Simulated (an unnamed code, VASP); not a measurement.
# CaF2: VASP beside the unnamed code

Contents of INCAR:

```
SYSTEM = CaF2
PREC = Accurate ; ENCUT = 520
EDIFF = 1E-8 ; ISMEAR = -1
SIGMA = 0.02 ; LREAL = .FALSE.
LASPH = .TRUE. ; NELM = 120
ALGO = Normal ; ISIF = 2
LWAVE = .FALSE. ; LCHARG = .FALSE.
GGA = PS ; LEFG = .TRUE.
NBANDS = 19 ; GGA_COMPAT = .FALSE.
```

File KPOINTS:

```
regular mesh
0
G
  8 8 8
  0 0 0
```

Contents of POSCAR:

```
CaF2
1.0
    0.0000000000      2.6754945594      2.6754945594
    2.6754945594      0.0000000000      2.6754945594
    2.6754945594      2.6754945594      0.0000000000
Ca F
1 2
Direct
    0.0000000000      0.0000000000      0.0000000000
    0.2500000000      0.2500000000      0.2500000000
    0.7500000000      0.7500000000      0.7500000000
```

Input for the unnamed code:

```yaml
crystal:
  lattice:
    - [0.0, 2.6754945594, 2.6754945594]
    - [2.6754945594, 0.0, 2.6754945594]
    - [2.6754945594, 2.6754945594, 0.0]
  atoms:
    - { symbol: Ca, position: [0.0, 0.0, 0.0] }
    - { symbol: F, position: [0.25, 0.25, 0.25] }
    - { symbol: F, position: [0.75, 0.75, 0.75] }
kpoints:
  mp_grid: { grid: [8, 8, 8] }
scf:
  occupations: { method: fermi_dirac, width: 0.02 }
hamiltonian:
  xc: pbesol
  pseudopotentials: { kind: paw }
output:
  forces: true
  stress: true
  eigenvalues: true
  efg: { contact_densities: true }
  write_density: true
  write_potential: true
  elf: true
  volumetric_format: npy
```

Change from the starting cell: volume scaled by 0.94, PAW files.

Alike in both runs: task electric field gradients; functional PBEsol; k mesh 8 × 8 × 8; occupations fermi-dirac, width 0.02 eV; no spin polarisation.

```csv
,VASP,unnamed code
version,VASP 6.6.1,unnamed code
potentials or method,"VASP PAW PBE potentials, release 64 (Ca_sv, F)","PAW with the unnamed code's default frozen-core files, scalar-relativistic"
plane-wave cutoff (eV),520,420
valence electrons in the cell,24,24
```

VASP gave:

| Item | Value |
| --- | --- |
| gap on the k mesh at the Fermi level (eV) | 7.45 |
| pressure (GPa) | 4.1 |

**Question.** Estimate the unnamed code's values.

**Answer.** gap on the k mesh at the Fermi level (eV): 7.48; pressure (GPa): 3.7.

VASP's potentials were made for PBE, not for PBEsol.

How long it took:

|  | VASP | unnamed code |
| --- | --- | --- |
| wall time | not given | 2.6 s |
| run on | 1 core | 1 thread |
| processor | Intel Xeon 6975P-C (Granite Rapids) | Arm Neoverse V1 |
| launch command | `mpirun -np 1 vasp_std > vasp.out` | `dft run input.yaml --threads 1 --pin off --max-ram 6144MiB --backend cpu --events-out ev --progress --plain --runs-dir out` |

Each run was timed once on a shared host, so it is rough. A run may also have computed things that aren't shown. The unnamed code was a development build.
